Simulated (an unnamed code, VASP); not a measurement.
## One calculation of Bi2TeO3, two programs

File INCAR:

```
  ALGO = Normal
  EDIFF = 1E-6
  EDIFFG = -0.04
  ENCUT = 600
  GGA = PE
  IBRION = 2
  ISIF = 3
  ISMEAR = 0
  LASPH = True
  LCHARG = False
  LREAL = False
  LWAVE = False
  NELM = 60
  NSW = 90
  PREC = Accurate
  SIGMA = 0.1
```

Contents of KPOINTS:

```
k-points
0
Gamma
  4 4 2
```

File POSCAR:

```
Bi2TeO3
1.0
    3.8054472100      0.0000000000      0.0000000000
    0.0000000000      3.8054472100      0.0000000000
    0.0000000000      0.0000000000      8.3834782100
Bi Te O
2 1 3
Direct
    0.0000000000      0.5000000000      0.7376120100
    0.5000000000      0.0000000000      0.2623879900
    0.0000000000      0.0000000000      0.0000000000
    0.5000000000      0.5000000000      0.0000000000
    0.0000000000      0.5000000000      0.3786259900
    0.5000000000      0.0000000000      0.6213740100
```

Input for the unnamed code:

```yaml
crystal:
  lattice:
    - [3.80544721, 0.0, 0.0]
    - [0.0, 3.80544721, 0.0]
    - [0.0, 0.0, 8.38347821]
  atoms:
    - { symbol: Bi, position: [0.0, 0.5, 0.73761201] }
    - { symbol: Bi, position: [0.5, 0.0, 0.26238799] }
    - { symbol: Te, position: [0.0, 0.0, 0.0] }
    - { symbol: O, position: [0.5, 0.5, 0.0] }
    - { symbol: O, position: [0.0, 0.5, 0.37862599] }
    - { symbol: O, position: [0.5, 0.0, 0.62137401] }
basis:
  ecutwfc: 420
kpoints:
  mp_grid: { grid: [4, 4, 2] }
hamiltonian:
  xc: pbe
scf:
  occupations: { method: gaussian, width: 0.1 }
  lower_state_search: "off"
output:
  forces: true
  stress: true
  eigenvalues: true
relax:
  adjacent_minimum: "off"
  f_tol: 0.04
  max_steps: 70
  cell: { stress_tol: 0.4 }
```

Change from the starting cell: species swapped into the Zr2CuSb3 type (P-4m2, No. 115).

Alike in both runs: task relaxation of cell and atoms; functional PBE; k mesh 4 × 4 × 2; occupations gaussian, width 0.1 eV; no spin polarisation.

```csv
,VASP,unnamed code
version,VASP 6.6.1,unnamed code
potentials or method,"VASP PAW PBE potentials, release 64 (Bi_d, Te, O)","scalar-relativistic, plane waves, PAW"
plane-wave cutoff (eV),600,420
valence electrons in the cell,54,64
```

The unnamed code gave:

```
gap on the k mesh at the Fermi level, each at its own relaxed structure (eV)  : none
relaxed volume (Å³/atom)                                                      : 17.95
relaxed length of the cell vector where the two differ most in proportion (Å) : 8.718
```

Problem. Which values does VASP return?

Solution. gap on the k mesh at the Fermi level, each at its own relaxed structure (eV): none; relaxed volume (Å³/atom): 17.85; relaxed length of the cell vector where the two differ most in proportion (Å): 8.679.

A gap of «none» marks a metal or a gap that the smearing closes. VASP's potentials hold 54 valence electrons a cell and the unnamed code's 64, so a difference there can come from the potentials and not from the codes.

The k mesh is coarse, so the values compare programs but aren't converged. Spin-orbit coupling is off throughout.

Time and hardware:

|  | unnamed code | VASP |
| --- | --- | --- |
| wall time | 36 s | not given |
| run on | 1 thread | 1 core |
| processor | Arm Neoverse V2 | Intel Xeon Platinum 8259CL (Skylake/Cascade Lake) |
| launch command | `dft run input.yaml --threads 1 --pin off --max-ram 2560MiB --backend cpu --events-out ev --progress --plain --runs-dir out` | `mpirun -np 1 vasp_std > vasp.out` |

Each run was timed once on a shared host, so it is rough. The unnamed code's time covers its whole relaxation, of 8 steps. The unnamed code was a development build. These times show the scale of the cost.
